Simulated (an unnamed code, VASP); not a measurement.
Two plane-wave programs on CdTe

```
Te Cd
1.0
     0.00000    3.20500    3.20500
     3.20500    0.00000    3.20500
     3.20500    3.20500    0.00000
Te Cd
1 1
Cartesian
  4.8075 4.8075 4.8075
  0.0000 0.0000 0.0000
```

Alike in both runs: task single point; functional PBE-based screened hybrid with a share of 0.5 of exact exchange and HFSCREEN = 0.2078699; k mesh 4 × 4 × 4; occupations fermi-dirac, width 0.05 eV; no spin polarisation.

|  | VASP | unnamed code |
| --- | --- | --- |
| version | VASP 6.6.1 | unnamed code |
| potentials or method | VASP PAW PBE potentials, release 64 (Te, Cd) | unnamed-code PAW |
| plane-wave cutoff (eV) | 520 | 420 |
| valence electrons in the cell | 18 | 36 |

```csv
,VASP,unnamed code,unnamed code less VASP
gap on the k mesh at the Fermi level (eV),2.54,2.76,+0.220
least direct gap on the mesh (eV),2.54,2.76,+0.220
pressure (GPa),2.5,2.8,+0.27
```

VASP's potentials were made for PBE, not for PBE-based screened hybrid. VASP's potentials hold 18 valence electrons a cell and the unnamed code's 36, so a difference there can come from the potentials and not from the codes.

The k mesh is coarse, so the values compare programs but aren't converged. Neither program's run includes spin-orbit coupling.

Cost of the runs:

|  | VASP | unnamed code |
| --- | --- | --- |
| wall time | not given | 23 s |
| run on | 1 core | 1 thread |
| processor | Intel Xeon Platinum 8259CL (Skylake/Cascade Lake) | Intel Xeon at 2.3 GHz |
| launch command | `mpirun -np 1 vasp_std > vasp.out` | `dft run input.yaml --threads 1 --pin off --max-ram 3584MiB --backend cpu --events-out ev --progress --plain --runs-dir out` |

Each run was timed once on a host shared with other jobs, which can slow it. A run may also have computed things that aren't shown. The unnamed code was a development build. These times show the scale of the cost.
